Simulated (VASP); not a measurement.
A run of VASP 6.6.1 is set up as follows.

Contents of INCAR:

```
  PREC = Accurate
  ENCUT = 520
  EDIFF = 1E-6
  ISMEAR = 0
  SIGMA = 0.15
  LREAL = False
  LASPH = True
  NELM = 80
  ALGO = Normal
  ISIF = 2
  LWAVE = False
  LCHARG = False
  GGA = PS
  NBANDS = 13
```

Contents of KPOINTS:

```
regular mesh
0
Gamma
  16 16 16
```

Contents of POSCAR:

```
AlCo
1.0
    2.9039853063      0.0000000000      0.0000000000
    0.0000000000      2.9039853063      0.0000000000
    0.0000000000      0.0000000000      2.8194032100
Al Co
1 1
Direct
    0.0000000000      0.0000000000      0.0000000000
    0.5000000000      0.5000000000      0.5000000000
```

Potentials or basis: VASP PAW PBE potentials, release 64 (Al, Co).

Command:

```sh
$ cat potpaw_PBE.64/Al/POTCAR potpaw_PBE.64/Co/POTCAR > POTCAR
$ mpirun -np 1 vasp_std > vasp.out
```

Question: Predict the pressure.

Answer: -9.3 GPa.

Question: What does it give for the band gap on the k mesh?

Answer: Zero (bands 6 and 7 overlap by 2.64 eV).

Stress tensor (GPa, compression positive):
```
-10.93   0.00   0.00
  0.00 -10.93   0.00
  0.00   0.00  -6.05
```

Caveat: the cell differs from its parent crystal (strain +0.030 along x and y, +0.000 along z); the cell stands under tension; the PAW data sets were made with another functional, which shifts forces and pressure a little; the run has no spin polarisation. Spin polarisation is off, so any magnetic state and its effect on volume and gap are missing.

Cost: the PBEsol single point behind this (2 atoms in its input) took 1.7 min of wall time on one MPI rank of Intel Xeon 8259CL. The host was shared with other jobs, which can slow a run.
